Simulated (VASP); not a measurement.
Input of a VASP 6.6.1 run:

Contents of INCAR:

```
SYSTEM = Sn2HO2
PREC = Accurate
ENCUT = 520
EDIFF = 1E-6
ISMEAR = 0
SIGMA = 0.05
LREAL = .False.
LASPH = .True.
NELM = 150
ALGO = Normal
ISIF = 2
LWAVE = .False.
LCHARG = .True.
ISPIN = 2
MAGMOM = 0 0 0 0 1
LORBIT = 11
LDIPOL = .True.
IDIPOL = 3
DIPOL = 0.5 0.5 0.301
GGA = PE
IVDW = 12
LELF = .True.
LVHAR = .True.
LVACPOTAV = .True.
NBANDS = 32
```

The input KPOINTS:

```
Automatic mesh
0
Gamma
  7 7 1
  0 0 0
```

The input POSCAR:

```
Sn2HO2
1.0
    3.8201629938      0.0000000000      0.0000000000
    0.0000000000      3.8201629938      0.0000000000
    0.0000000000      0.0000000000     19.4630415395
Sn O H
2 2 1
Direct
    0.7500000000      0.2500000000      0.2055177240
    0.2500000000      0.7500000000      0.3269294538
    0.2500000000      0.2500000000      0.2662235889
    0.7500000000      0.7500000000      0.2662235889
    0.2500000000      0.8750000000      0.4399642020
```

Potentials or basis: VASP PAW PBE potentials, release 64 (Sn_d, O, H).

Launch:

```console
$ cat potpaw_PBE.64/Sn_d/POTCAR potpaw_PBE.64/O/POTCAR potpaw_PBE.64/H/POTCAR > POTCAR
$ mpirun -np 1 vasp_std > vasp.out
```

Q: Estimate the dispersion energy per atom.

A: -0.121 eV.

Q: Predict the site moments.

A: Sn +0.01, +0.16; O +0.08, +0.07; H +0.26 μB.

Q: Predict the band gap on the k mesh.

A: 0.39 eV (least direct gap 0.96 eV).

Forces in eV/Å, atoms in the order of the input:
```
Sn   0.000 -0.040 -0.051
Sn   0.000  0.074  0.297
O    0.000 -0.261 -0.008
O    0.000  0.101  0.058
H    0.000  0.126 -0.297
```

Caveat: spin-orbit coupling is left out, which moves the levels of the heavy elements.

A run of the PBE+D3(BJ) single point behind this (5 atoms in its input) took 3.6 min (wall time) on one MPI rank of Intel Xeon 6975P-C (Granite Rapids). The host was shared with other jobs, which can slow a run.
